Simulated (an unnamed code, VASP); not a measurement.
**Two plane-wave programs on SiC16**

File INCAR:

```
PREC = Accurate
ENCUT = 520
EDIFF = 1E-7
ISMEAR = 0
SIGMA = 0.05
LREAL = Auto
LASPH = T
NELM = 150
ALGO = Fast
ISIF = 2
LWAVE = F
LCHARG = F
ISPIN = 2
MAGMOM = 0 0 0 0 0 0 0 0 0 0 0 0 0 0 0 0 2
LORBIT = 11
LDIPOL = T
IDIPOL = 3
DIPOL = 0.5 0.5 0.310
GGA = PE
IVDW = 12
NBANDS = 52
KPAR = 4
```

Contents of KPOINTS:

```
Automatic mesh
0
Gamma
  6 6 1
```

File POSCAR:

```
SiC16
1.0
    4.9298676323      0.0000000000      0.0000000000
    0.0000000000      4.4224271195      0.0000000000
    0.0000000000      0.0000000000     22.6937497910
C Si
16 1
Direct
    0.2500000000      0.4155274488      0.1762599851
    0.7500000000      0.4155274488      0.1762599851
    0.0000000000      0.5195584910      0.2001803947
    0.5000000000      0.5195584910      0.2001803947
    0.0000000000      0.7272227621      0.2480852155
    0.5000000000      0.7272227621      0.2480852155
    0.2500000000      0.8312538043      0.2720056251
    0.7500000000      0.8312538043      0.2720056251
    0.2500000000      0.0442051686      0.3198734326
    0.7500000000      0.0442051686      0.3198734326
    0.0000000000      0.1500808487      0.3425973485
    0.5000000000      0.1500808487      0.3425973485
    0.0000000000      0.3779776253      0.3900566375
    0.5000000000      0.3779776253      0.3900566375
    0.2500000000      0.4764186278      0.4095290499
    0.7500000000      0.4764186278      0.4095290499
    0.3333333333      1.1430852945      0.5461305384
```

Input for the unnamed code:

```yaml
crystal:
  lattice:
    - [4.9298676323, 0.0, 0.0]
    - [0.0, 4.4224271195, 0.0]
    - [0.0, 0.0, 22.693749791]
  atoms:
    - { symbol: C, position: [0.25, 0.4155274488, 0.1762599851] }
    - { symbol: C, position: [0.75, 0.4155274488, 0.1762599851] }
    - { symbol: C, position: [0.0, 0.519558491, 0.2001803947] }
    - { symbol: C, position: [0.5, 0.519558491, 0.2001803947] }
    - { symbol: C, position: [0.0, 0.7272227621, 0.2480852155] }
    - { symbol: C, position: [0.5, 0.7272227621, 0.2480852155] }
    - { symbol: C, position: [0.25, 0.8312538043, 0.2720056251] }
    - { symbol: C, position: [0.75, 0.8312538043, 0.2720056251] }
    - { symbol: C, position: [0.25, 0.0442051686, 0.3198734326] }
    - { symbol: C, position: [0.75, 0.0442051686, 0.3198734326] }
    - { symbol: C, position: [0.0, 0.1500808487, 0.3425973485] }
    - { symbol: C, position: [0.5, 0.1500808487, 0.3425973485] }
    - { symbol: C, position: [0.0, 0.3779776253, 0.3900566375] }
    - { symbol: C, position: [0.5, 0.3779776253, 0.3900566375] }
    - { symbol: C, position: [0.25, 0.4764186278, 0.4095290499] }
    - { symbol: C, position: [0.75, 0.4764186278, 0.4095290499] }
    - { symbol: Si, position: [0.3333333333, 1.1430852945, 0.5461305384], spin: 2.0 }
basis:
  ecutwfc: 420
kpoints:
  mp_grid: { grid: [6, 6, 1] }
hamiltonian:
  xc: pbe
  pseudopotentials: { kind: paw, paw: { folder: soft_1 } }
  dispersion: d3bj
scf:
  occupations: { method: gaussian, width: 0.05 }
output:
  forces: true
  eigenvalues: true
  populations: true
magnetization:
  spin_polarized: true
efield:
  axis: 3
  dipole_correction: true
  ramp_width: 0.04
```

Alike in both runs: task single point; functional PBE; dispersion D3(BJ); k mesh 6 × 6 × 1; occupations gaussian, width 0.05 eV; collinear spin.

|  | VASP | unnamed code |
| --- | --- | --- |
| version | VASP 6.6.1 | unnamed code |
| potentials or method | VASP PAW PBE potentials, release 64 (C, Si) | scalar-relativistic, plane waves, PAW |
| plane-wave cutoff (eV) | 520 | 420 |
| valence electrons in the cell | 68 | 68 |

The unnamed code gave:

- gap on the k mesh at the Fermi level (eV): none
- rms of the force components (eV/Å): 0.912
- net moment per atom (μB): 0.00
- size of the moment on the site where the two differ most (μB): 1.15

Task: What did VASP give for the same quantities?

Result: gap on the k mesh at the Fermi level (eV): none; rms of the force components (eV/Å): 0.956; net moment per atom (μB): 0.00; size of the moment on the site where the two differ most (μB): 0.30.

Site moments also hang on the region over which each program counts them. Atom by atom the forces differ by 0.173 eV/Å (rms over components). A gap of «none» marks a metal or a gap that the smearing closes. The unnamed code's warnings: seeded moment not kept, vacuum below fermi.

How long it took:

- unnamed code: 57 s of wall time on 2 threads of an AMD EPYC 9R45 (Zen 5), started by `dft run input.yaml --threads 2 --pin off --max-ram 6144MiB --backend cpu --events-out ev --progress --plain --runs-dir out`.

Each run was timed once on a shared host, so it is rough. A run may also have computed things that aren't shown. The unnamed code was a development build. These times show the scale of the cost.
